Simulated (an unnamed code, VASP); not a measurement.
# Two plane-wave programs on As

```
CELL_PARAMETERS angstrom
3.68384 0.00000 0.00000
-1.84192 3.19030 0.00000
0.00000 0.00000 3.55796
ATOMIC_POSITIONS crystal
As 0.66667 0.33333 0.25000
As 0.33333 0.66667 0.75000
```

Alike in both runs: functional PBE; k mesh 6 × 6 × 6; occupations gaussian, width 0.1 eV; no spin polarisation.

The unnamed code relaxed the structure, and its values are those at the end. VASP's run is a single point on that final structure, the one shown.

```csv
,VASP,unnamed code
version,VASP 6.6.1,unnamed code
potentials or method,"VASP PAW PBE potentials, release 64 (As)","scalar-relativistic, plane waves, PAW"
plane-wave cutoff (eV),500,420
valence electrons in the cell,10,30
```

The unnamed code gave:

- gap on the k mesh at the Fermi level (eV): none
- pressure (GPa): 0.0

Question: Which values does VASP return?

Answer: gap on the k mesh at the Fermi level (eV): none; pressure (GPa): 0.2.

A gap of «none» marks a metal or a gap that the smearing closes. VASP's potentials hold 10 valence electrons a cell and the unnamed code's 30, so a difference there can come from the potentials and not from the codes.

Cost of the runs:

- unnamed code: 6.4 s of wall time on 1 thread of an Arm Neoverse V1, started by `dft run input.yaml --threads 1 --pin off --max-ram 2560MiB --backend cpu --events-out ev --progress --plain --runs-dir out`.

Each time is that of a single run on a shared host, so it is rough. The unnamed code's time covers its whole relaxation, of 5 steps. The unnamed code was a development build. These times show the scale of the cost.
